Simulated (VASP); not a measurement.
# DyAgH2 (P4mm) in VASP: single point with PBE

Aim: the single point of DyAgH2 with PBE.

Everything below comes from runs of VASP 6.6.1. Logs are shortened: lines on timing, memory, paths and dates and some standing lists are left out, and cuts for length are marked.

## Step 1: The cell of the first run

Symmetry: P4mm, No. 99, tetragonal system. The conventional cell has a = 3.491 Å, b = 3.491 Å, c = 6.110 Å, α = 90.00°, β = 90.00°, γ = 90.00°. Within 2.7 Å of Dy (site symmetry 4mm) lie 4 H at 2.04 Å. Within 3.7 Å of Ag (site symmetry 4mm) lie 4 H at 2.78 Å and 2 Dy at 2.88 to 3.23 Å and 4 Ag at 3.49 Å. H (site symmetry 2mm) has 2 Dy at 2.04 Å and 4 H at 2.47 Å and 2 Ag at 2.78 Å within 2.8 Å.

The cell was generated, and may not be a known phase.

## Step 2: Single point, PBE

INCAR

```
SYSTEM = DyAgH2
PREC = Accurate ; ENCUT = 500
EDIFF = 1E-6 ; ISMEAR = 0
SIGMA = 0.2 ; LREAL = .False.
LASPH = .True. ; NELM = 200
ALGO = Normal ; ISIF = 2
LWAVE = .False. ; LCHARG = .True.
GGA = PE ; LELF = .True.
LVHAR = .True. ; NBANDS = 19
GGA_COMPAT = .False. ; LMAXMIX = 6
```

KPOINTS

```
Automatic mesh
0
Gamma
  5 5 4
  0 0 0
```

POSCAR

```
DyAgH2
1.0
    3.4912513040      0.0000000000      0.0000000000
    0.0000000000      3.4912513040      0.0000000000
    0.0000000000      0.0000000000      6.1095551525
Dy Ag H
1 1 2
Direct
    0.5000000000      0.5000000000      0.1228017564
    0.5000000000      0.5000000000      0.6512137919
    0.5000000000      0.0000000000      0.2970134708
    0.0000000000      0.5000000000      0.2970134708
```

Potentials or basis: VASP PAW PBE potentials, release 64 (Dy_3, Ag, H), 4f in core.

The run is started by

```console
> cat potpaw_PBE.64/Dy_3/POTCAR potpaw_PBE.64/Ag/POTCAR potpaw_PBE.64/H/POTCAR > POTCAR
> mpirun -np 1 vasp_std > vasp.out
```

OUTCAR:

```text
SYSTEM = DyAgH2
   PREC = Accurate
   ENCUT = 500
   EDIFF = 1E-6
   ISMEAR = 0
   LREAL = .False.
   LASPH = .True.
   NELM = 200
   ISIF = 2
   GGA = PE

 ion  position               nearest neighbor table
   1  0.500  0.500  0.123-   3 2.04   4 2.04   3 2.04   4 2.04   2 2.88   2 3.23
   2  0.500  0.500  0.651-   1 2.88   1 3.23
   3  0.500  0.000  0.297-   1 2.04   1 2.04
   4  0.000  0.500  0.297-   1 2.04   1 2.04

  LATTYP: Found a simple tetragonal cell.
 ALAT       =     3.4912513040
 C/A-ratio  =     1.7499614380

  Lattice vectors:

 A1 = (   3.4912513040,   0.0000000000,   0.0000000000)
 A2 = (   0.0000000000,   3.4912513040,   0.0000000000)
 A3 = (   0.0000000000,   0.0000000000,   6.1095551525)

Analysis of symmetry for initial positions (statically):
=====================================================================
 Subroutine PRICEL returns:
 Original cell was already a primitive cell.

 Routine SETGRP: Setting up the symmetry group for a
 simple tetragonal supercell.

 Subroutine GETGRP returns: Found  8 space group operations
 (whereof  8 operations were pure point group operations)
 out of a pool of 16 trial point group operations.

The static configuration has the point symmetry C_4v.

Analysis of symmetry for dynamics (positions and initial velocities):
=====================================================================
 Subroutine PRICEL returns:
 Original cell was already a primitive cell.

 Routine SETGRP: Setting up the symmetry group for a
 simple tetragonal supercell.

 Subroutine GETGRP returns: Found  8 space group operations
 (whereof  8 operations were pure point group operations)
 out of a pool of 16 trial point group operations.

The dynamic configuration has the point symmetry C_4v.

 Subroutine INISYM returns: Found  8 space group operations
 (whereof  8 operations are pure point group operations),
 and found     1 'primitive' translations

----------------------------------------------------------------------------------------

                                     Primitive cell

  volume of cell :      74.4684

  direct lattice vectors                    reciprocal lattice vectors
     3.491251304  0.000000000  0.000000000     0.286430255  0.000000000  0.000000000
     0.000000000  3.491251304  0.000000000     0.000000000  0.286430255  0.000000000
     0.000000000  0.000000000  6.109555152     0.000000000  0.000000000  0.163678038

  length of vectors
     3.491251304  3.491251304  6.109555152     0.286430255  0.286430255  0.163678038

  position of ions in fractional coordinates (direct lattice)
     0.500000000  0.500000000  0.122801756
     0.500000000  0.500000000  0.651213792
     0.500000000  0.000000000  0.297013471
     0.000000000  0.500000000  0.297013471

  ion indices of the primitive-cell ions
   primitive index   ion index
                 1           1
                 2           2
                 3           3
                 4           4

----------------------------------------------------------------------------------------

 KPOINTS: Automatic mesh

Automatic generation of k-mesh.
 Grid dimensions read from file:
 generate k-points for:    5    5    4

 Generating k-lattice:

  Cartesian coordinates                     Fractional coordinates (reciprocal lattice)
     0.057286051  0.000000000  0.000000000     0.200000000  0.000000000  0.000000000
     0.000000000  0.057286051  0.000000000     0.000000000  0.200000000  0.000000000
     0.000000000  0.000000000  0.040919509     0.000000000  0.000000000  0.250000000

  Length of vectors
     0.057286051  0.057286051  0.040919509

  Shift w.r.t. Gamma in fractional coordinates (k-lattice)
     0.000000000  0.000000000  0.000000000

 Subroutine IBZKPT returns following result:
 ===========================================

 Found     18 irreducible k-points:

 Following reciprocal coordinates:
            Coordinates               Weight
  0.000000  0.000000  0.000000      1.000000
  0.200000  0.000000  0.000000      4.000000
  0.400000  0.000000  0.000000      4.000000
  0.200000  0.200000  0.000000      4.000000
  0.400000  0.200000  0.000000      8.000000
  0.400000  0.400000  0.000000      4.000000
[... 10 lines left out ...]
  0.400000  0.200000  0.500000      8.000000
  0.400000  0.400000  0.500000      4.000000
   k-points           NKPTS =     18   k-points in BZ     NKDIM =     18   number of bands    NBANDS=     19
   number of dos      NEDOS =    301   number of ions     NIONS =      4
   total plane-waves  NPLWV =  37632
   dimension x,y,z NGX =    28 NGY =   28 NGZ =   48
   dimension x,y,z NGXF=    56 NGYF=   56 NGZF=   96
   ions per type =               1   1   2
   NGX,Y,Z   is equivalent  to a cutoff of  13.33, 13.33, 13.06 a.u.
   NGXF,Y,Z  is equivalent  to a cutoff of  26.67, 26.67, 26.12 a.u.
 SYSTEM =  DyAgH2
   PREC   = accura    normal or accurate (medium, high low for compatibility)
   ISTART =      0    job   : 0-new  1-cont  2-samecut
   ICHARG =      2    charge: 1-file 2-atom 10-const
   ISPIN  =      1    spin polarized calculation?
   LNONCOLLINEAR =      F non collinear calculations
   LSORBIT =      F    spin-orbit coupling
   LASPH  =      T    aspherical Exc in radial PAW
   ENCUT  =  500.0 eV  36.75 Ry    6.06 a.u.   6.37  6.37 11.14*2*pi/ulx,y,z
   NELM   =    200;   NELMIN=  2; NELMDL= -5     # of ELM steps
   EDIFF  = 0.1E-05   stopping-criterion for ELM
   LREAL  =      F    real-space projection
   EDIFFG = 0.1E-04   stopping-criterion for IOM
   NSW    =      0    number of steps for IOM
   IBRION =     -1    ionic relax: 0-MD 1-quasi-New 2-CG
   NFREE  =      0    steps in history (QN), initial steepest desc. (CG)
   ISIF   =      2    stress and relaxation
   ISYM   =      2    0-nonsym 1-usesym 2-fastsym
   POTIM  = 0.5000    time-step for ionic-motion
   TEBEG  =    0.0;   TEEND  =   0.0 temperature during run
   PSTRESS=    0.0 pullay stress
   NELECT =      22.0000    total number of electrons
   NUPDOWN=      -1.0000    fix difference up-down
   EMIN   =  10.00;   EMAX   =-10.00  energy-range for DOS
   EFERMI =   0.00;   METHOD = LEGACY
   ISMEAR =     0;   SIGMA  =   0.20  broadening in eV -4-tet -1-fermi 0-gaus
   EFERMI_NEDOS =   21; number of points for ismear=-14 and -15
   IALGO  =     38    algorithm
   IMIX   =      4    mixing-type and parameters
     AMIX     =   0.40;   BMIX     =  1.00
     AMIX_MAG =   1.60;   BMIX_MAG =  1.00
  volume/ion in A,a.u.               =      18.62       125.63
  Fermi-wavevector in a.u.,A,eV,Ry     =   1.090331  2.060427 16.174908  1.188822
  Thomas-Fermi vector in A             =   2.226553
   LORBIT       =      0    0 simple, 1 ext, 2 COOP (PROOUT), +10 PAW based schemes
   GGA     = PE    functional components
   LHFCALC =     F    Hartree Fock is set to
   AEXX    =    0.0000 exact exchange contribution
   IVDW    =     0    specifies the selected vdW correction
   LEPSILON=     F    determine dielectric tensor
   LRPA    =     F    only Hartree local field effects (RPA)
 non-spin polarized calculation
 Gauss-broadening in eV      SIGMA  =   0.20
  energy-cutoff  :      500.00
  volume of cell :       74.47
 maximum number of plane-waves:      1908
 NGX is ok and might be reduce to    28

 number of electron      22.0000003 magnetization

 Free energy of the ion-electron system (eV)
  ---------------------------------------------------
  ext. energy  EPLUGINS =         0.00000000
  ---------------------------------------------------
  free energy    TOTEN  =       -13.28041719 eV

  energy without entropy =      -13.26692273  energy(sigma->0) =      -13.27366996

 E-fermi :   1.9809     XC(G=0):  -8.9941

 val. band max:        1.8551757356   @ k =   0.4000   0.4000   0.0000
 cond. band min:       2.1075841687   @ k =   0.2000   0.0000   0.0000
 fundamental gap:      0.2524084331
 Fermi energy:         1.9809268343

 k-point     1 :       0.0000    0.0000    0.0000
  band No.  band energies     occupation
      1     -21.2835      2.00000
      2     -20.9197      2.00000
      3     -20.9197      2.00000
      4      -4.1884      2.00000
      5      -2.2223      2.00000
      6      -2.0534      2.00000
[... 11 lines left out ...]
     18      10.4552      0.00000
     19      10.4552      0.00000

 k-point     2 :       0.2000    0.0000    0.0000
  band No.  band energies     occupation
      1     -21.2630      2.00000
      2     -21.0896      2.00000
      3     -20.9072      2.00000
      4      -3.7273      2.00000
      5      -2.1505      2.00000
      6      -1.9888      2.00000
[... 11 lines left out ...]
     18       9.1841      0.00000
     19      11.0481      0.00000

 k-point     3 :       0.4000    0.0000    0.0000
  band No.  band energies     occupation
      1     -21.3578      2.00000
      2     -21.2233      2.00000
      3     -20.8868      2.00000
      4      -2.9371      2.00000
      5      -2.4063      2.00000
      6      -2.0468      2.00000
[... 11 lines left out ...]
     18       9.4423      0.00000
     19      10.3428      0.00000

 k-point     4 :       0.2000    0.2000    0.0000
  band No.  band energies     occupation
      1     -21.2430      2.00000
      2     -21.0778      2.00000
      3     -21.0720      2.00000
      4      -3.2979      2.00000
      5      -2.0682      2.00000
      6      -1.9120      2.00000
[... 275 lines left out ...]
     18      10.0517      0.00000
     19      10.1031      0.00000

 k-point    17 :       0.4000    0.2000    0.5000
  band No.  band energies     occupation
      1     -21.3406      2.00000
      2     -21.2114      2.00000
      3     -21.0514      2.00000
      4      -2.2874      2.00000
      5      -1.9769      2.00000
      6      -1.8979      2.00000
[... 11 lines left out ...]
     18      10.3197      0.00000
     19      10.6555      0.00000

 k-point    18 :       0.4000    0.4000    0.5000
  band No.  band energies     occupation
      1     -21.3145      2.00000
      2     -21.3092      2.00000
      3     -21.1733      2.00000
      4      -2.1013      2.00000
      5      -2.0269      2.00000
      6      -1.8648      2.00000
[... 11 lines left out ...]
     18       8.9480      0.00000
     19       9.2427      0.00000

------------------------ aborting loop because EDIFF is reached ----------------------------------------

  FORCE on cell =-STRESS in cart. coord.  units (eV):
  Direction    XX          YY          ZZ          XY          YZ          ZX
  --------------------------------------------------------------------------------------
  -------------------------------------------------------------------------------------
  Total        0.1812351      0.1812351      0.0650503      0.0000000     -0.0000000      0.0000000
  in kB        3.8992496      3.8992496      1.3995488      0.0000000     -0.0000000      0.0000000
  external PRESSURE =       3.0660160 kB  Pullay stress =       0.0000000 kB

 VOLUME and BASIS-vectors are now :
 -----------------------------------------------------------------------------
  energy-cutoff  :      500.00
  volume of cell :       74.47
      direct lattice vectors                 reciprocal lattice vectors
     3.491251304  0.000000000  0.000000000     0.286430255  0.000000000  0.000000000
     0.000000000  3.491251304  0.000000000     0.000000000  0.286430255  0.000000000
     0.000000000  0.000000000  6.109555152     0.000000000  0.000000000  0.163678038

 POSITION                                       TOTAL-FORCE (eV/Angst)
 -----------------------------------------------------------------------------------
      1.74563      1.74563      0.75026         0.000000      0.000000     -0.044344
      1.74563      1.74563      3.97863         0.000000     -0.000000      0.007219
      1.74563      0.00000      1.81462         0.000000     -0.000000      0.018563
      0.00000      1.74563      1.81462         0.000000     -0.000000      0.018563
 -----------------------------------------------------------------------------------
    total drift:                                0.000000      0.000000      0.000848

  FREE ENERGIE OF THE ION-ELECTRON SYSTEM (eV)
  ---------------------------------------------------
  free  energy   TOTEN  =       -13.2804171928 eV

  energy  without entropy=      -13.2669227304  energy(sigma->0) =      -13.27366996
```

Wall time 47 s (1 thread of Intel Xeon 8259CL, shared host); peak memory 0.2 GiB.

What came out:

| Property | Result |
| --- | --- |
| Free energy | -13.2804 eV |
| Pressure | 0.3 GPa |
| Largest force | 0.044 eV/Å |
| Band gap on the k mesh | zero (bands 11 and 12 overlap by 0.18 eV) |

Forces in eV/Å, atoms in the order of the input:
```
Dy   0.000  0.000 -0.044
Ag   0.000  0.000  0.007
H    0.000  0.000  0.019
H    0.000  0.000  0.019
```

Levels at points of the mesh, in eV from the Fermi level:
| k point | band 9 | band 10 | band 11 | band 12 | band 13 | band 14 |
| --- | --- | --- | --- | --- | --- | --- |
| (0.00, 0.00, 0.00) | -3.20 | -2.72 | -2.09 | -0.31 | 3.92 | 3.92 |
| (0.00, 0.00, 0.50) | -3.20 | -3.12 | -2.80 | 0.52 | 3.53 | 3.53 |

Caveat: spin-orbit coupling is left out, which moves the levels of the heavy elements; the 4f electrons are frozen in the core, so they carry no moment and show no levels.

The gap in the log of VASP goes by the Fermi energy; the results here count the filled bands.